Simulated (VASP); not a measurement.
Write the native input for VASP 6.6.1 that does the following.

```yaml
Task: relaxation of cell and atoms
Functional: PBE
Potentials_or_basis: VASP PAW PBE potentials, release 64 (Ca_sv, Al, Br, Cl)
Cutoff: 500 eV
k_mesh: 3 × 3 × 3
Occupations: gaussian, width 0.2 eV
Spin: no spin polarisation
Dipole_correction: no
Further_INCAR_settings: ALGO = Normal; EDIFF = 1e-07; IBRION = 2; EDIFFG = -0.08; NSW = 36; ISIF = 3
```

The structure of CaAlBrCl3 lies in POSCAR:

```
CaAlBrCl3
1.0
    5.5793160300      0.0000000000      0.0000000000
    0.0000000000      5.5793160300      0.0000000000
    0.0000000000      0.0000000000      5.3849005800
Ca Al Br Cl
1 1 1 3
Direct
    0.0000000000      0.0000000000      0.5000000000
    0.0000000000      0.0000000000      0.0000000000
    0.5000000000      0.5000000000      0.0000000000
    0.0000000000      0.5000000000      0.5000000000
    0.5000000000      0.0000000000      0.5000000000
    0.5000000000      0.5000000000      0.5000000000
```

The cell was generated, and may not be a known phase.

These files were run (other wordings do the same):

INCAR

```
SYSTEM = CaAlBrCl3
PREC = Accurate
ENCUT = 500
EDIFF = 1E-7
ISMEAR = 0
SIGMA = 0.2
LREAL = .False.
LASPH = .True.
NELM = 120
ALGO = Normal
ISIF = 3
LWAVE = .False.
LCHARG = .False.
GGA = PE
IBRION = 2
NSW = 36
EDIFFG = -0.08
GGA_COMPAT = .False.
NELMIN = 4
```

KPOINTS

```
Automatic mesh
0
Gamma
  3 3 3
  0 0 0
```

Potentials or basis: VASP PAW PBE potentials, release 64 (Ca_sv, Al, Br, Cl).

Run with:

```bash
$ cat potpaw_PBE.64/Ca_sv/POTCAR potpaw_PBE.64/Al/POTCAR potpaw_PBE.64/Br/POTCAR potpaw_PBE.64/Cl/POTCAR > POTCAR
$ mpirun -np 1 vasp_std > vasp.out
```

Results of the run:

```yaml
Relaxed_volume: 38.52 Å³/atom
Relaxed_cell: a = 5.348 Å, b = 5.348 Å, c = 8.081 Å, α = 90.00°, β = 90.00°, γ = 90.00°
Space_group_after_relaxing_to_0.1_Å: P4/mmm (No. 123)
Energy_gained_by_relaxing: 319.0 meV/atom
Ionic_steps: 8
Pressure_after_relaxing: -0.1 GPa
Band_gap_on_the_k_mesh: zero (an odd number of electrons rules out a gap without spin polarisation)
```

Caveat: the k points lie up to 0.39 Å⁻¹ apart in the final cell, too coarse for converged energies and pressures of a metal; the volume moved by over 15 % at a fixed basis, so the end points are rough; an odd number of electrons without spin polarisation forces a metal; a magnetic or distorted state may lie lower.

Wall time 2.6 min on 1 thread of Intel Xeon 8481C (shared host), peak memory 0.28 GiB.
